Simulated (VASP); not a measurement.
# BeCd3S4 (P-4m2) in VASP: single point with PBE

Aim: the single point of BeCd3S4 with PBE.

Everything below comes from runs of VASP 6.6.1. Logs are shortened: lines on timing, memory, paths and dates and some standing lists are left out, and cuts for length are marked.

## 1. The cell of the first run

Symmetry: P-4m2, No. 115, tetragonal system. Conventional cell: a = 3.974 Å, b = 3.974 Å, c = 11.520 Å, α = 90.00°, β = 90.00°, γ = 90.00°. Be (site symmetry -4m2) has 4 S at 2.23 Å within 2.9 Å. Within 3.3 Å of Cd (site symmetry -4m2) lie 4 S at 2.54 Å. Cd (site symmetry 2mm) has 4 S at 2.54 to 2.55 Å within 3.3 Å. Within 2.9 Å of S (site symmetry 2mm) lie 2 Be at 2.23 Å and 2 Cd at 2.55 Å. S (site symmetry 2mm) has 4 Cd at 2.54 Å within 3.3 Å.

## 2. Single point, PBE

Contents of INCAR:

```
SYSTEM = BeCd3S4
  PREC = Accurate
  ENCUT = 600
  EDIFF = 1E-6
  ISMEAR = 0
  SIGMA = 0.15
  LREAL = .False.
  LASPH = .True.
  NELM = 120
  ALGO = Normal
  ISIF = 2
  LWAVE = .False.
  LCHARG = .False.
  GGA = PE
  NBANDS = 41
  GGA_COMPAT = .False.
```

Contents of KPOINTS:

```
Automatic mesh
0
Gamma
  3 3 1
  0 0 0
```

Contents of POSCAR:

```
BeCd3S4
1.0
    3.9742085900      0.0000000000      0.0000000000
    0.0000000000      3.9742085900      0.0000000000
    0.0000000000      0.0000000000     11.5199269765
Be Cd S
1 3 4
Direct
    0.0000000000      0.0000000000      0.0000000000
    0.0000000000      0.0000000000      0.5000000000
    0.5000000000      0.5000000000      0.2259247032
    0.5000000000      0.5000000000      0.7740752968
    0.0000000000      0.5000000000      0.0876659889
    0.5000000000      0.0000000000      0.9123340111
    0.0000000000      0.5000000000      0.6370563206
    0.5000000000      0.0000000000      0.3629436794
```

Potentials or basis: VASP PAW PBE potentials, release 64 (Be, Cd, S).

Launch:

```console
> cat potpaw_PBE.64/Be/POTCAR potpaw_PBE.64/Cd/POTCAR potpaw_PBE.64/S/POTCAR > POTCAR
> mpirun -np 1 vasp_std > vasp.out
```

OUTCAR:

```text
SYSTEM = BeCd3S4
   PREC = Accurate
   ENCUT = 600
   EDIFF = 1E-6
   ISMEAR = 0
   LREAL = .False.
   LASPH = .True.
   NELM = 120
   ISIF = 2
   GGA = PE

 ion  position               nearest neighbor table
   1  0.000  0.000  0.000-   5 2.23   6 2.23   5 2.23   6 2.23
   2  0.000  0.000  0.500-   7 2.54   8 2.54   7 2.54   8 2.54
   3  0.500  0.500  0.226-   8 2.54   8 2.54   5 2.55   5 2.55
   4  0.500  0.500  0.774-   7 2.54   7 2.54   6 2.55   6 2.55
   5  0.000  0.500  0.088-   1 2.23   1 2.23   3 2.55   3 2.55
   6  0.500  0.000  0.912-   1 2.23   1 2.23   4 2.55   4 2.55
   7  0.000  0.500  0.637-   4 2.54   4 2.54   2 2.54   2 2.54
   8  0.500  0.000  0.363-   3 2.54   3 2.54   2 2.54   2 2.54

  LATTYP: Found a simple tetragonal cell.
 ALAT       =     3.9742085900
 C/A-ratio  =     2.8986719533

  Lattice vectors:

 A1 = (   3.9742085900,   0.0000000000,   0.0000000000)
 A2 = (   0.0000000000,   3.9742085900,   0.0000000000)
 A3 = (   0.0000000000,   0.0000000000,  11.5199269765)

Analysis of symmetry for initial positions (statically):
=====================================================================
 Subroutine PRICEL returns:
 Original cell was already a primitive cell.

 Routine SETGRP: Setting up the symmetry group for a
 simple tetragonal supercell.

 Subroutine GETGRP returns: Found  8 space group operations
 (whereof  8 operations were pure point group operations)
 out of a pool of 16 trial point group operations.

The static configuration has the point symmetry D_2d.

Analysis of symmetry for dynamics (positions and initial velocities):
=====================================================================
 Subroutine PRICEL returns:
 Original cell was already a primitive cell.

 Routine SETGRP: Setting up the symmetry group for a
 simple tetragonal supercell.

 Subroutine GETGRP returns: Found  8 space group operations
 (whereof  8 operations were pure point group operations)
 out of a pool of 16 trial point group operations.

The dynamic configuration has the point symmetry D_2d.

 Subroutine INISYM returns: Found  8 space group operations
 (whereof  8 operations are pure point group operations),
 and found     1 'primitive' translations

----------------------------------------------------------------------------------------

                                     Primitive cell

  volume of cell :     181.9496

  direct lattice vectors                    reciprocal lattice vectors
     3.974208590  0.000000000  0.000000000     0.251622424  0.000000000  0.000000000
     0.000000000  3.974208590  0.000000000     0.000000000  0.251622424  0.000000000
     0.000000000  0.000000000 11.519926977     0.000000000  0.000000000  0.086806106

  length of vectors
     3.974208590  3.974208590 11.519926977     0.251622424  0.251622424  0.086806106

  position of ions in fractional coordinates (direct lattice)
     0.000000000  0.000000000  0.000000000
     0.000000000  0.000000000  0.500000000
     0.500000000  0.500000000  0.225924703
     0.500000000  0.500000000  0.774075297
     0.000000000  0.500000000  0.087665989
     0.500000000  0.000000000  0.912334011
     0.000000000  0.500000000  0.637056321
     0.500000000  0.000000000  0.362943679

  ion indices of the primitive-cell ions
   primitive index   ion index
                 1           1
                 2           2
                 3           3
                 4           4
                 5           5
                 6           6
                 7           7
                 8           8

----------------------------------------------------------------------------------------

 KPOINTS: Automatic mesh

Automatic generation of k-mesh.
 Grid dimensions read from file:
 generate k-points for:    3    3    1

 Generating k-lattice:

  Cartesian coordinates                     Fractional coordinates (reciprocal lattice)
     0.083874141  0.000000000  0.000000000     0.333333333  0.000000000  0.000000000
     0.000000000  0.083874141  0.000000000     0.000000000  0.333333333  0.000000000
     0.000000000  0.000000000  0.086806106     0.000000000  0.000000000  1.000000000

  Length of vectors
     0.083874141  0.083874141  0.086806106

  Shift w.r.t. Gamma in fractional coordinates (k-lattice)
     0.000000000  0.000000000  0.000000000

 Subroutine IBZKPT returns following result:
 ===========================================

 Found      3 irreducible k-points:

 Following reciprocal coordinates:
            Coordinates               Weight
  0.000000  0.000000  0.000000      1.000000
  0.333333  0.000000  0.000000      4.000000
  0.333333  0.333333  0.000000      4.000000
   k-points           NKPTS =      3   k-points in BZ     NKDIM =      3   number of bands    NBANDS=     41
   number of dos      NEDOS =    301   number of ions     NIONS =      8
   total plane-waves  NPLWV =  98304
   dimension x,y,z NGX =    32 NGY =   32 NGZ =   96
   dimension x,y,z NGXF=    64 NGYF=   64 NGZF=  192
   ions per type =               1   3   4
   NGX,Y,Z   is equivalent  to a cutoff of  13.39, 13.39, 13.85 a.u.
   NGXF,Y,Z  is equivalent  to a cutoff of  26.77, 26.77, 27.71 a.u.
 SYSTEM =  BeCd3S4
   PREC   = accura    normal or accurate (medium, high low for compatibility)
   ISTART =      0    job   : 0-new  1-cont  2-samecut
   ICHARG =      2    charge: 1-file 2-atom 10-const
   ISPIN  =      1    spin polarized calculation?
   LNONCOLLINEAR =      F non collinear calculations
   LSORBIT =      F    spin-orbit coupling
   LASPH  =      T    aspherical Exc in radial PAW
   ENCUT  =  600.0 eV  44.10 Ry    6.64 a.u.   7.94  7.94 23.01*2*pi/ulx,y,z
   NELM   =    120;   NELMIN=  2; NELMDL= -5     # of ELM steps
   EDIFF  = 0.1E-05   stopping-criterion for ELM
   LREAL  =      F    real-space projection
   EDIFFG = 0.1E-04   stopping-criterion for IOM
   NSW    =      0    number of steps for IOM
   IBRION =     -1    ionic relax: 0-MD 1-quasi-New 2-CG
   NFREE  =      0    steps in history (QN), initial steepest desc. (CG)
   ISIF   =      2    stress and relaxation
   ISYM   =      2    0-nonsym 1-usesym 2-fastsym
   POTIM  = 0.5000    time-step for ionic-motion
   TEBEG  =    0.0;   TEEND  =   0.0 temperature during run
   PSTRESS=    0.0 pullay stress
   NELECT =      62.0000    total number of electrons
   NUPDOWN=      -1.0000    fix difference up-down
   EMIN   =  10.00;   EMAX   =-10.00  energy-range for DOS
   EFERMI =   0.00;   METHOD = LEGACY
   ISMEAR =     0;   SIGMA  =   0.15  broadening in eV -4-tet -1-fermi 0-gaus
   EFERMI_NEDOS =   21; number of points for ismear=-14 and -15
   IALGO  =     38    algorithm
   IMIX   =      4    mixing-type and parameters
     AMIX     =   0.40;   BMIX     =  1.00
     AMIX_MAG =   1.60;   BMIX_MAG =  1.00
  volume/ion in A,a.u.               =      22.74       153.48
  Fermi-wavevector in a.u.,A,eV,Ry     =   1.143462  2.160830 17.789688  1.307505
  Thomas-Fermi vector in A             =   2.280157
   LORBIT       =      0    0 simple, 1 ext, 2 COOP (PROOUT), +10 PAW based schemes
   GGA     = PE    functional components
   LHFCALC =     F    Hartree Fock is set to
   AEXX    =    0.0000 exact exchange contribution
   IVDW    =     0    specifies the selected vdW correction
   LEPSILON=     F    determine dielectric tensor
   LRPA    =     F    only Hartree local field effects (RPA)
 non-spin polarized calculation
 Gauss-broadening in eV      SIGMA  =   0.15
  energy-cutoff  :      600.00
  volume of cell :      181.95
 maximum number of plane-waves:      6073
 NGX is ok and might be reduce to    32

 number of electron      62.0000026 magnetization

 Free energy of the ion-electron system (eV)
  ---------------------------------------------------
  ext. energy  EPLUGINS =         0.00000000
  ---------------------------------------------------
  free energy    TOTEN  =       -27.61252123 eV

  energy without entropy =      -27.61252123  energy(sigma->0) =      -27.61252123

 E-fermi :   2.4425     XC(G=0):  -9.1631

 val. band max:        1.7456239329   @ k =   0.0000   0.0000   0.0000
 cond. band min:       3.1860526374   @ k =   0.0000   0.0000   0.0000
 fundamental gap:      1.4404287046
 Fermi energy:         2.4424837965

 k-point     1 :       0.0000    0.0000    0.0000
  band No.  band energies     occupation
      1     -10.9900      2.00000
      2     -10.4479      2.00000
      3     -10.2724      2.00000
      4      -9.8353      2.00000
      5      -6.0142      2.00000
      6      -5.9604      2.00000
      7      -5.9604      2.00000
      8      -5.9013      2.00000
      9      -5.8742      2.00000
     10      -5.8742      2.00000
     11      -5.7559      2.00000
     12      -5.7426      2.00000
     13      -5.7426      2.00000
     14      -5.6685      2.00000
     15      -5.6228      2.00000
     16      -5.5550      2.00000
     17      -5.5407      2.00000
     18      -5.5157      2.00000
     19      -5.4254      2.00000
     20      -2.5132      2.00000
     21      -1.2267      2.00000
     22      -1.0352      2.00000
     23      -1.0352      2.00000
     24      -0.5821      2.00000
     25       0.5659      2.00000
     26       0.5659      2.00000
     27       0.9198      2.00000
     28       0.9198      2.00000
     29       1.2366      2.00000
     30       1.7456      2.00000
     31       1.7456      2.00000
     32       3.1861      0.00000
     33       4.9696      0.00000
     34       5.6043      0.00000
     35       5.6680      0.00000
     36       5.9056      0.00000
     37       6.5833      0.00000
     38       6.8970      0.00000
     39       8.0488      0.00000
     40       8.0488      0.00000
     41       8.1455      0.00000

 k-point     2 :       0.3333    0.0000    0.0000
  band No.  band energies     occupation
      1     -10.5957      2.00000
      2     -10.2679      2.00000
      3     -10.1786      2.00000
      4      -9.9860      2.00000
      5      -5.9730      2.00000
      6      -5.9232      2.00000
      7      -5.9067      2.00000
      8      -5.8737      2.00000
      9      -5.8667      2.00000
     10      -5.7960      2.00000
     11      -5.6939      2.00000
     12      -5.6087      2.00000
     13      -5.5907      2.00000
     14      -5.5802      2.00000
     15      -5.5670      2.00000
     16      -5.5581      2.00000
     17      -5.5306      2.00000
     18      -5.4778      2.00000
     19      -5.2203      2.00000
     20      -2.7153      2.00000
     21      -2.2408      2.00000
     22      -2.1859      2.00000
     23      -1.1110      2.00000
     24      -0.8028      2.00000
     25      -0.6246      2.00000
     26       0.3418      2.00000
     27       0.6943      2.00000
     28       0.8064      2.00000
     29       0.8707      2.00000
     30       1.1013      2.00000
     31       1.4455      2.00000
     32       4.9277      0.00000
     33       5.0327      0.00000
     34       5.3311      0.00000
     35       6.1224      0.00000
     36       7.1693      0.00000
     37       7.6461      0.00000
     38       8.0831      0.00000
     39       8.1398      0.00000
     40       8.2003      0.00000
     41       8.7494      0.00000

 k-point     3 :       0.3333    0.3333    0.0000
  band No.  band energies     occupation
      1     -10.3092      2.00000
      2     -10.1228      2.00000
      3     -10.0795      2.00000
      4      -9.9873      2.00000
      5      -5.8913      2.00000
      6      -5.8742      2.00000
      7      -5.8358      2.00000
      8      -5.7815      2.00000
      9      -5.7628      2.00000
     10      -5.7405      2.00000
     11      -5.7212      2.00000
     12      -5.6643      2.00000
     13      -5.6237      2.00000
     14      -5.5981      2.00000
     15      -5.5512      2.00000
     16      -5.4988      2.00000
     17      -5.4602      2.00000
     18      -5.2317      2.00000
     19      -5.0656      2.00000
     20      -2.6372      2.00000
     21      -2.1796      2.00000
     22      -2.1260      2.00000
     23      -1.4751      2.00000
     24      -1.0918      2.00000
     25      -0.9848      2.00000
     26      -0.4399      2.00000
     27      -0.4007      2.00000
     28       0.1044      2.00000
     29       0.2550      2.00000
     30       0.2668      2.00000
     31       0.7410      2.00000
     32       5.3465      0.00000
     33       5.9418      0.00000
     34       6.0935      0.00000
     35       6.3926      0.00000
     36       6.4118      0.00000
     37       7.2303      0.00000
     38       7.8221      0.00000
     39       7.9132      0.00000
     40       8.5387      0.00000
     41       8.6114      0.00000

------------------------ aborting loop because EDIFF is reached ----------------------------------------

  FORCE on cell =-STRESS in cart. coord.  units (eV):
  Direction    XX          YY          ZZ          XY          YZ          ZX
  --------------------------------------------------------------------------------------
  -------------------------------------------------------------------------------------
  Total        0.3085671      0.3085671      0.4403592      0.0000000      0.0000000     -0.0000000
  in kB        2.7171221      2.7171221      3.8776325      0.0000000      0.0000000     -0.0000000
  external PRESSURE =       3.1039589 kB  Pullay stress =       0.0000000 kB

 VOLUME and BASIS-vectors are now :
 -----------------------------------------------------------------------------
  energy-cutoff  :      600.00
  volume of cell :      181.95
      direct lattice vectors                 reciprocal lattice vectors
     3.974208590  0.000000000  0.000000000     0.251622424  0.000000000  0.000000000
     0.000000000  3.974208590  0.000000000     0.000000000  0.251622424  0.000000000
     0.000000000  0.000000000 11.519926977     0.000000000  0.000000000  0.086806106

 POSITION                                       TOTAL-FORCE (eV/Angst)
 -----------------------------------------------------------------------------------
      0.00000      0.00000      0.00000        -0.000000      0.000000      0.000000
      0.00000      0.00000      5.75996        -0.000000      0.000000      0.000000
      1.98710      1.98710      2.60264         0.000000     -0.000000     -0.011084
      1.98710      1.98710      8.91729         0.000000     -0.000000      0.011084
      0.00000      1.98710      1.00991        -0.000000      0.000000     -0.061259
      1.98710      0.00000     10.51002        -0.000000      0.000000      0.061259
      0.00000      1.98710      7.33884        -0.000000      0.000000      0.005017
      1.98710      0.00000      4.18108        -0.000000      0.000000     -0.005017
 -----------------------------------------------------------------------------------
    total drift:                                0.000000     -0.000000      0.000000

  FREE ENERGIE OF THE ION-ELECTRON SYSTEM (eV)
  ---------------------------------------------------
  free  energy   TOTEN  =       -27.6125212273 eV

  energy  without entropy=      -27.6125212273  energy(sigma->0) =      -27.61252123
```

It took 23 s on 1 thread of Intel Xeon 8481C, shared host; peak memory 0.3 GiB.

Results:

```
Free energy            : -27.6125 eV
Pressure               : 0.3 GPa
Largest force          : 0.061 eV/Å
Band gap on the k mesh : 1.44 eV
```

Forces in eV/Å, atoms in the order of the input:
```
Be   0.000  0.000  0.000
Cd   0.000  0.000  0.000
Cd   0.000  0.000 -0.011
Cd   0.000  0.000  0.011
S    0.000  0.000 -0.061
S    0.000  0.000  0.061
S    0.000  0.000  0.005
S    0.000  0.000 -0.005
```

Caveat: the k points lie up to 0.55 Å⁻¹ apart.
